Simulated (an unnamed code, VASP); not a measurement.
**One calculation of BeTe, two programs**

INCAR

```
PREC = Accurate
ENCUT = 520
EDIFF = 1E-7
ISMEAR = 0
SIGMA = 0.05
LREAL = F
LASPH = T
NELM = 80
ALGO = Normal
ISIF = 2
LWAVE = F
LCHARG = F
GGA = PS
NBANDS = 21
```

KPOINTS

```
regular mesh
0
Gamma
  12 12 4
```

The input POSCAR:

```
BeTe
1.0
    3.9638472535      0.0000000000      0.0000000000
   -1.9819236268      3.4327924183      0.0000000000
    0.0000000000      0.0000000000      9.7094031895
Be Te
3 3
Direct
    0.0000000000      0.0000000000      0.0000000000
    0.3333333333      0.6666666667      0.3333333333
    0.6666666667      0.3333333333      0.6666666667
    0.6666666667      0.3333333333      0.4166666667
    0.3333333333      0.6666666667      0.0833333333
    1.0000000000      0.0000000000      0.7500000000
```

Input for the unnamed code:

```yaml
crystal:
  lattice:
    - [3.9638472535, 0.0, 0.0]
    - [-1.9819236268, 3.4327924183, 0.0]
    - [0.0, 0.0, 9.7094031895]
  atoms:
    - { symbol: Be, position: [0.0, 0.0, 0.0] }
    - { symbol: Te, position: [0.6666666667, 0.3333333333, 0.4166666667] }
    - { symbol: Te, position: [0.3333333333, 0.6666666667, 0.0833333333] }
    - { symbol: Be, position: [0.3333333333, 0.6666666667, 0.3333333333] }
    - { symbol: Be, position: [0.6666666667, 0.3333333333, 0.6666666667] }
    - { symbol: Te, position: [1.0, 0.0, 0.75] }
basis:
  ecutwfc: 420
kpoints:
  mp_grid: { grid: [12, 12, 4] }
hamiltonian:
  xc: pbesol
scf:
  occupations: { method: gaussian, width: 0.05 }
output:
  forces: true
  stress: true
  eigenvalues: true
```

Alike in both runs: task single point; functional PBEsol; k mesh 12 × 12 × 4; occupations gaussian, width 0.05 eV; no spin polarisation.

|  | VASP | unnamed code |
| --- | --- | --- |
| version | VASP 6.6.1 | unnamed code |
| potentials or method | VASP PAW PBE potentials, release 64 (Be, Te) | scalar-relativistic, plane waves, PAW |
| plane-wave cutoff (eV) | 520 | 420 |
| valence electrons in the cell | 24 | 54 |

The unnamed code gave:

```
gap on the k mesh at the Fermi level (eV) : 1.84
least direct gap on the mesh (eV)         : 3.05
pressure (GPa)                            : 0.0
```

Task: What did VASP give for the same quantities?

Result: gap on the k mesh at the Fermi level (eV): 1.82; least direct gap on the mesh (eV): 3.03; pressure (GPa): 0.2.

VASP's potentials were made for PBE, not for PBEsol. The functional is the same, so the differences come from potentials, cutoffs and numerics. VASP's potentials hold 24 valence electrons a cell and the unnamed code's 54, so a difference there can come from the potentials and not from the codes.

Neither program's run includes spin-orbit coupling.

How long it took:

- unnamed code: 13 s of wall time on 2 threads of an Arm Neoverse V2, started by `dft run input.yaml --threads 2 --pin off --max-ram 5120MiB --backend cpu --events-out ev --progress --plain --runs-dir out`.

Each run was timed once on a shared host, so it is rough. A run may also have computed things that aren't shown. The unnamed code was a development build. These times show the scale of the cost.
